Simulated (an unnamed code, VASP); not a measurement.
**GaGe: VASP beside the unnamed code**

```xyz
2
Lattice="3.3287 0.0000 0.0000 0.0000 3.3287 0.0000 0.0000 0.0000 3.3287" Properties=species:S:1:pos:R:3 pbc="T T T"
Ga    0.0000    0.0000    0.0000
Ge    1.6644    1.6644    1.6644
```

Alike in both runs: functional r2SCAN; k mesh 16 × 16 × 16; occupations gaussian, width 0.1 eV; no spin polarisation.

The unnamed code relaxed the structure, and its values are those at the end. VASP's run is a single point on that final structure, the one shown.

|  | VASP | unnamed code |
| --- | --- | --- |
| version | VASP 6.6.1 | unnamed code |
| potentials or method | VASP PAW PBE potentials, release 64 (Ga_d, Ge_d) | scalar-relativistic, plane waves, PAW |
| plane-wave cutoff (eV) | 520 | 500 |
| valence electrons in the cell | 27 | 27 |

|  | VASP | unnamed code | unnamed code less VASP |
| --- | --- | --- | --- |
| gap on the k mesh at the Fermi level (eV) | none | none | - |
| pressure (GPa) | 0.0 | 0.0 | +0.06 |

VASP's potentials were made for PBE, not for r2SCAN. A gap of «none» marks a metal or a gap that the smearing closes.

Cost of the runs:

- unnamed code: 16 s of wall time on 1 thread of an Intel Xeon 6975P-C (Granite Rapids), started by `dft run input.yaml --threads 1 --pin off --max-ram 2560MiB --backend cpu --events-out ev --progress --plain --runs-dir out`.

Each run was timed once on a shared host, so it is rough. The unnamed code's time covers its whole relaxation, of 2 steps. The unnamed code was a development build. These times show the scale of the cost.
